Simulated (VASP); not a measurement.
A run of VASP 6.6.1:

Contents of INCAR:

```
SYSTEM = CdI
ALGO = Normal ; EDIFF = 1E-6
EDIFFG = -0.01 ; ENCUT = 600
GGA = PE ; IBRION = 2
ISIF = 3 ; ISMEAR = 0
LASPH = .True. ; LCHARG = .False.
LREAL = .False. ; LWAVE = .False.
NELM = 80 ; NSW = 100
PREC = Accurate ; SIGMA = 0.1
```

File KPOINTS:

```
k-points
0
Gamma
  16 16 8
  0 0 0
```

The input POSCAR:

```
CdI
1.0
    3.3119278825      0.0000000000      0.0000000000
    0.0000000000      3.3119278825      0.0000000000
    0.0000000000      0.0000000000      6.6329030473
Cd I
1 1
Direct
    0.5000000000      0.5000000000      0.0000000000
    0.0000000000      0.0000000000      0.5000000000
```

Potentials or basis: VASP PAW PBE potentials, release 64 (Cd, I).

Launch:

```bash
$ cat potpaw_PBE.64/Cd/POTCAR potpaw_PBE.64/I/POTCAR > POTCAR
$ mpirun -np 1 vasp_std > vasp.out
```

Hardware: 1 thread of AMD EPYC 7R13 Processor (Zen 3) (shared host).

Q: How long does it take, and how much memory?

A: Run time: 9.4 min on 1 thread of AMD EPYC 7R13 Processor (Zen 3), with other jobs on the host, peak memory 0.42 GiB. Counts: scf iterations 45, k points 225, ion steps 6.
